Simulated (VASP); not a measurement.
# C (R-3m) in VASP: further runs, part 2 of 2

VASP 6.6.1. Earlier steps stand in the parts before.

### 3 Single point, PBE (atoms displaced along a vibrational mode)

Input file INCAR:

```
  PREC = Accurate
  ENCUT = 520
  EDIFF = 1E-6
  ISMEAR = 0
  SIGMA = 0.05
  LREAL = F
  LASPH = T
  NELM = 80
  ALGO = Normal
  ISIF = 2
  LWAVE = F
  LCHARG = T
  GGA = PE
  LELF = T
  LVHAR = T
  ISYM = 0
  NBANDS = 16
```

Input file KPOINTS:

```
Automatic mesh
0
Gamma
  12 12 10
```

Input file POSCAR:

```
C
1.0
    0.0000000000     -1.7857375322     -1.7857375322
   -1.7857375322      0.0000000000     -1.7857375322
    1.7857375322      1.7857375322     -3.5714750644
C
4
Direct
    0.7524247003      0.7524247003      0.7427254813
    0.2475752997      0.2475752997      0.2572745187
    0.3725752997      0.3725752997      0.8822745187
    0.8774247003      0.8774247003      0.3677254813
```

Potentials or basis: VASP PAW PBE potentials, release 64 (C).

The run is started by

```console
$ cat potpaw_PBE.64/C/POTCAR > POTCAR
$ mpirun -np 1 vasp_std > vasp.out
```

OUTCAR:

```text
PREC = Accurate
   ENCUT = 520
   EDIFF = 1E-6
   ISMEAR = 0
   LREAL = F
   LASPH = T
   NELM = 80
   ISIF = 2
   GGA = PE
   ISYM = 0

 ion  position               nearest neighbor table
   1  0.752  0.752  0.743-   4 1.55   3 1.57   3 1.57   3 1.57
   2  0.248  0.248  0.257-   4 1.53   4 1.53   4 1.53   3 1.55
   3  0.373  0.373  0.882-   2 1.55   1 1.57   1 1.57   1 1.57
   4  0.877  0.877  0.368-   2 1.53   2 1.53   2 1.53   1 1.55

IMPORTANT INFORMATION: All symmetrisations will be switched off!
NOSYMM: (Re-)initialisation of all symmetry stuff for point group C_1.

----------------------------------------------------------------------------------------

                                     Primitive cell

  volume of cell :      22.7779

  direct lattice vectors                    reciprocal lattice vectors
     0.000000000 -1.785737532 -1.785737532     0.139998177 -0.419994532 -0.139998177
    -1.785737532  0.000000000 -1.785737532    -0.419994532  0.139998177 -0.139998177
     1.785737532  1.785737532 -3.571475064     0.139998177  0.139998177 -0.139998177

  length of vectors
[... 160 lines left out ...]
 fundamental gap:      4.0269289368
 Fermi energy:        10.0096918980

 k-point     1 :       0.0000    0.0000    0.0000
  band No.  band energies     occupation
      1     -11.7744      2.00000
      2      -5.9632      2.00000
      3      -3.6723      2.00000
      4       6.7882      2.00000
      5       6.7882      2.00000
      6       9.6979      2.00000
[... 433 lines left out ...]
      3      -0.7488      2.00000
      4       1.8227      2.00000
      5       3.2574      2.00000
      6       4.1518      2.00000
[... 8 lines left out ...]
     15      22.7692      0.00000
     16      24.3979      0.00000

 [... further k-points ...]

------------------------ aborting loop because EDIFF is reached ----------------------------------------

  FORCE on cell =-STRESS in cart. coord.  units (eV):
  Direction    XX          YY          ZZ          XY          YZ          ZX
  --------------------------------------------------------------------------------------
  -------------------------------------------------------------------------------------
  Total        0.1607350      0.1607350      0.1608644     -0.0753489      0.0753719      0.0753719
  in kB       11.3059772     11.3059773     11.3150776     -5.2999854      5.3015997      5.3015992
  external PRESSURE =      11.3090107 kB  Pullay stress =       0.0000000 kB

 VOLUME and BASIS-vectors are now :
 -----------------------------------------------------------------------------
  energy-cutoff  :      520.00
  volume of cell :       22.78
      direct lattice vectors                 reciprocal lattice vectors
     0.000000000 -1.785737532 -1.785737532     0.139998177 -0.419994532 -0.139998177
    -1.785737532  0.000000000 -1.785737532    -0.419994532  0.139998177 -0.139998177
     1.785737532  1.785737532 -3.571475064     0.139998177  0.139998177 -0.139998177

 POSITION                                       TOTAL-FORCE (eV/Angst)
 -----------------------------------------------------------------------------------
     -0.01732     -0.01732     -5.33989         1.196483      1.196483     -1.196515
      0.01732      0.01732     -1.80306        -1.169561     -1.169561      1.169598
      0.91019      0.91019     -4.48166        -1.196483     -1.196483      1.196515
     -0.91019     -0.91019     -4.44702         1.169561      1.169561     -1.169598
 -----------------------------------------------------------------------------------
    total drift:                               -0.000000     -0.000000      0.000000

  FREE ENERGIE OF THE ION-ELECTRON SYSTEM (eV)
  ---------------------------------------------------
  free  energy   TOTEN  =       -36.2483796244 eV

  energy  without entropy=      -36.2483796244  energy(sigma->0) =      -36.24837962
```

OSZICAR:

```text
N       E                     dE             d eps       ncg     rms          rms(c)
DAV:   1     0.200754490762E+02    0.20075E+02   -0.82573E+03 23240   0.970E+02
DAV:   2    -0.357346720869E+02   -0.55810E+02   -0.51725E+02 33528   0.187E+02
DAV:   3    -0.375030113486E+02   -0.17683E+01   -0.17637E+01 25984   0.286E+01
DAV:   4    -0.375092333537E+02   -0.62220E-02   -0.62215E-02 28496   0.213E+00
DAV:   5    -0.375092626538E+02   -0.29300E-04   -0.29300E-04 25520   0.128E-01    0.781E+00
DAV:   6    -0.365632551312E+02    0.94601E+00   -0.58160E-01 27760   0.481E+00    0.467E+00
DAV:   7    -0.362453706019E+02    0.31788E+00   -0.67605E-01 28984   0.538E+00    0.104E+00
DAV:   8    -0.362482656481E+02   -0.28950E-02   -0.13823E-02 25960   0.783E-01    0.616E-02
DAV:   9    -0.362483440258E+02   -0.78378E-04   -0.19916E-04 29408   0.106E-01    0.279E-02
DAV:  10    -0.362483779491E+02   -0.33923E-04   -0.24910E-05 23560   0.452E-02    0.522E-03
DAV:  11    -0.362483794648E+02   -0.15156E-05   -0.20988E-06 29424   0.129E-02    0.187E-03
DAV:  12    -0.362483796244E+02   -0.15964E-06   -0.21990E-07 11584   0.469E-03
   1 F= -.36248380E+02 E0= -.36248380E+02  d E =-.143940E-13
```

stdout:

```text
POSCAR found type information on POSCAR C
 POSCAR found :  1 types and       4 ions
 scaLAPACK will be used
 LDA part: xc-table for (Slater+PW92), standard interpolation
 -----------------------------------------------------------------------------
|                                                                             |
|           W    W    AA    RRRRR   N    N  II  N    N   GGGG   !!!           |
|           W    W   A  A   R    R  NN   N  II  NN   N  G    G  !!!           |
|           W    W  A    A  R    R  N N  N  II  N N  N  G       !!!           |
|           W WW W  AAAAAA  RRRRR   N  N N  II  N  N N  G  GGG   !            |
|           WW  WW  A    A  R   R   N   NN  II  N   NN  G    G                |
|           W    W  A    A  R    R  N    N  II  N    N   GGGG   !!!           |
|                                                                             |
|     Your reciprocal lattice and k-lattice belong to different lattice       |
|     classes:                                                                |
|                                                                             |
|        The reciprocal lattice is rhombohedral (trigonal),                   |
|        whereas your k-lattice is base-centered monoclinic.                  |
|                                                                             |
|     Results are often still useful ...                                      |
|                                                                             |
 -----------------------------------------------------------------------------

 POSCAR, INCAR and KPOINTS ok, starting setup
 FFT: planning ... GRIDC
 FFT: planning ... GRID_SOFT
 FFT: planning ... GRID
 WAVECAR not read
 entering main loop
```

Run time: 1.7 min. Hardware: 1 thread of AMD EPYC 9R45 (Zen 5), shared host; peak memory 0.25 GiB.

What came out:

```yaml
Free_energy: -36.2484 eV
Pressure: 1.1 GPa
Largest_force: 2.072 eV/Å
Band_gap_on_the_k_mesh: 4.03 eV
```

Forces on the atoms (eV/Å):
```
C    1.196  1.196 -1.197
C   -1.170 -1.170  1.170
C   -1.196 -1.196  1.197
C    1.170  1.170 -1.170
```

Levels at points of the mesh, in eV from the valence-band top:
```
           k point  band 6  band 7  band 8  band 9  band 10  band 11
(0.00, 0.00, 0.00)   -0.08    0.00    0.00    5.46     5.46     5.46
(0.50, 0.00, 0.00)   -6.70   -5.48   -4.44    5.64     6.27    10.83
(0.00, 0.50, 0.00)   -6.70   -5.48   -4.44    5.64     6.27    10.83
(0.50, 0.50, 0.00)   -6.35   -2.88   -2.80    4.59     4.60     8.30
(0.00, 0.00, 0.50)   -2.34   -1.34   -1.34    7.59     7.59     7.68
(0.50, 0.00, 0.50)   -6.35   -2.88   -2.80    4.59     4.60     8.30
(0.00, 0.50, 0.50)   -6.35   -2.88   -2.80    4.59     4.60     8.30
(0.50, 0.50, 0.50)   -6.70   -5.48   -4.44    5.64     6.27    10.83
```

Caveat: the cell differs from its parent crystal (atoms displaced along a vibrational mode); forces of over 1 eV/Å act on the atoms, so gaps and moduli don't describe the material at rest. A k mesh can miss the band edges.
